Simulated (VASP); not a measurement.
Wanted: the native input for a VASP 6.6.1 run.

- Task: single point
- Functional: PBE
- Potentials or basis: VASP PAW PBE potentials, release 64 (Sb)
- Cutoff: 500 eV
- k mesh: 10 × 10 × 6
- Occupations: gaussian, width 0.15 eV
- Spin: no spin polarisation
- Dipole correction: no
- Further INCAR settings: ALGO = Normal; EDIFF = 1e-06; NBANDS = 12

The structure of Sb lies in POSCAR:

```
Sb
1.0
    3.2849944830      0.0000000000      0.0000000000
   -1.6424972415      2.8448890735      0.0000000000
    0.0000000000      0.0000000000      5.1593156595
Sb
2
Direct
    0.3333333333      0.6666666667      0.2500000000
    0.6666666667      0.3333333333      0.7500000000
```

This isn't the form of Sb at room conditions, which is rhombohedral.

The input as run:

INCAR

```
PREC = Accurate
ENCUT = 500
EDIFF = 1E-6
ISMEAR = 0
SIGMA = 0.15
LREAL = False
LASPH = True
NELM = 120
ALGO = Normal
ISIF = 2
LWAVE = False
LCHARG = False
GGA = PE
NBANDS = 12
GGA_COMPAT = False
```

KPOINTS

```
regular mesh
0
Gamma
  10 10 6
```

Potentials or basis: VASP PAW PBE potentials, release 64 (Sb).

Run with:

```console
$ cat potpaw_PBE.64/Sb/POTCAR > POTCAR
$ mpirun -np 1 vasp_std > vasp.out
```

Results of the run:

* Pressure: 10.3 GPa
* Band gap on the k mesh: zero (bands 5 and 6 overlap by 7.96 eV)

Caveat: the cell stands under pressure; spin-orbit coupling is left out, which moves the levels of the heavy elements.

It took 16 s on 1 thread of AMD EPYC 7R13 Processor (Zen 3) (shared host), peak memory 0.14 GiB.
